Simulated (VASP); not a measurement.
Input of a VASP 6.6.1 run:

File INCAR:

```
SYSTEM = CoSi
PREC = Accurate
ENCUT = 600
EDIFF = 1E-6
ISMEAR = 0
SIGMA = 0.1
LREAL = .FALSE.
LASPH = .TRUE.
NELM = 200
ALGO = Normal
ISIF = 2
LWAVE = .FALSE.
LCHARG = .FALSE.
ISPIN = 2
MAGMOM = 3 0
LORBIT = 11
LMAXMIX = 4
GGA = PE
NBANDS = 18
GGA_COMPAT = .FALSE.
```

File KPOINTS:

```
regular mesh
0
G
  12 12 12
  0 0 0
```

Contents of POSCAR:

```
CoSi
1.0
    1.2434147479      0.7178858394      3.9605062340
   -1.2434147479      0.7178858394      3.9605062340
    0.0000000000     -1.4357716788      3.9605062340
Co Si
1 1
Direct
    0.0000000000      0.0000000000      0.0000000000
    0.5000000000      0.5000000000      0.5000000000
```

Potentials or basis: VASP PAW PBE potentials, release 64 (Co, Si).

The run is started by

```sh
$ cat potpaw_PBE.64/Co/POTCAR potpaw_PBE.64/Si/POTCAR > POTCAR
$ mpirun -np 1 vasp_std > vasp.out
```

**Question.** Predict the net moment.

**Answer.** 0.30 μB per cell.

**Question.** What does it give for the pressure?

**Answer.** 8.2 GPa.

Stress tensor (GPa, compression positive):
```
 25.15   0.00   0.00
  0.00  25.15   0.00
  0.00   0.00 -25.82
```

Caveat: the stress differs along the axes, from -26 to 25 GPa.

Time and hardware: the PBE single point behind this (2 atoms in its input) took 16 min (wall time) on one MPI rank of virtual AMD Turin. The host was shared with other jobs.
